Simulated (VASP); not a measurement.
Ag: single point with PBEsol

Crystal: Ag.

```
CELL_PARAMETERS angstrom
0.00000 2.02489 2.02489
2.02489 0.00000 2.02489
2.02489 2.02489 0.00000
ATOMIC_POSITIONS crystal
Ag 0.00000 0.00000 0.00000
```

```json
{"Program": "VASP 6.6.1", "Task": "single point", "Functional": "PBEsol", "Potentials or basis": "VASP PAW PBE potentials, release 64 (Ag)", "Cutoff": "500 eV", "k mesh": "7 × 7 × 7", "Occupations": "gaussian, width 0.1 eV", "Spin": "no spin polarisation"}
```

| Property | Result |
| --- | --- |
| Pressure | -0.2 GPa |
| Band gap on the k mesh | zero (an odd number of electrons rules out a gap without spin polarisation) |

Levels at points of the mesh, in eV from the Fermi level:
```
           k point  band 2  band 3  band 4  band 5  band 6  band 7  band 8  band 9  band 10  band 11
(0.00, 0.00, 0.00)   -5.19   -5.19   -5.19   -4.09   -4.09   15.72   19.45   19.45    19.45    24.34
```

Wall time 4.9 s on 1 thread of AMD EPYC 7R13 Processor (Zen 3), on a shared host, peak memory 0.1 GiB.

Caveat: the k points lie up to 0.38 Å⁻¹ apart, too coarse for converged energies and pressures of a metal; the PAW data sets were made with another functional, which shifts forces and pressure a little.
